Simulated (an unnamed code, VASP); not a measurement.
## One calculation of SiWI, two programs

```
W Si I
1.0
     4.22923    0.00000    0.00000
     0.00000    4.22923    0.00000
     0.00000    0.00000    8.17593
W Si I
2 2 2
Direct
  0.00000 0.50000 0.18365
  0.50000 0.00000 0.81635
  0.00000 0.00000 0.00000
  0.50000 0.50000 0.00000
  0.00000 0.50000 0.64832
  0.50000 0.00000 0.35168
```

Alike in both runs: functional r2SCAN; k mesh 8 × 8 × 4; no spin polarisation; Hubbard terms W d U = 2.01 eV.

The unnamed code relaxed the structure, and its values are those at the end. VASP's run is a single point on that final structure, the one shown.

```csv
,VASP,unnamed code
version,VASP 6.6.1,unnamed code
potentials or method,"VASP PAW PBE potentials, release 64 (W_sv, Si, I)",PAW plane waves
plane-wave cutoff (eV),550,500
occupations,"fermi-dirac, width 0.1 eV",fermi-dirac
valence electrons in the cell,50,70
```

|  | VASP | unnamed code | unnamed code less VASP |
| --- | --- | --- | --- |
| pressure (GPa) | -7.4 | -7.4 | -0.04 |
| rms of the force components (eV/Å) | 0.033 | 0.000 | -0.0330 |

VASP's potentials were made for PBE, not for r2SCAN. The programs project onto different local orbitals, so the same U acts differently, and such runs can settle in different states. VASP's potentials hold 50 valence electrons a cell and the unnamed code's 70, so a difference there can come from the potentials and not from the codes. The unnamed code's warnings: filled band counts differ across k points, stress scf threshold loose.

Neither program's run includes spin-orbit coupling.

Time and hardware:

- unnamed code: 123 s of wall time on 2 threads of an AMD EPYC 7R13 (Zen 3), started by `dft run input.yaml --threads 2 --pin off --max-ram 3584MiB --backend cpu --events-out ev --progress --plain --runs-dir out`.

Each time is that of a single run on a shared host, so it is rough. The unnamed code's time covers its whole relaxation, of 5 steps. The unnamed code was a development build. These times show the scale of the cost.
